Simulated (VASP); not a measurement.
AsP, 2 atoms in the cell. The cell holds a slab with vacuum, 2 atoms: a = 3.424 Å, b = 3.424 Å, c = 20.148 Å, α = 90.00°, β = 90.00°, γ = 120.00°. 

```yaml
Program: VASP 6.6.1
Task: single point
Functional: PBE
Dispersion: D3(BJ)
Potentials_or_basis: VASP PAW PBE potentials, release 64 (P, As)
Cutoff: 400 eV
k_mesh: 9 × 9 × 1
Occupations: gaussian, width 0.05 eV
Spin: no spin polarisation
Dipole_correction: yes
Further_INCAR_settings: ALGO = Normal; EDIFF = 1e-06; NBANDS = 12; NELMDL = -8
```

Potentials or basis: VASP PAW PBE potentials, release 64 (P, As).

Launch:

```console
$ cat potpaw_PBE.64/P/POTCAR potpaw_PBE.64/As/POTCAR > POTCAR
$ mpirun -np 1 vasp_std > vasp.out
```

Hardware: 1 thread of Intel Xeon 8259CL, with other jobs on the host.

Question: Estimate the wall time of this run.

Answer: Wall time 40 s on 1 thread of Intel Xeon 8259CL, with other jobs on the host, peak memory 0.27 GiB. Counts: scf iterations 22, k points 12.
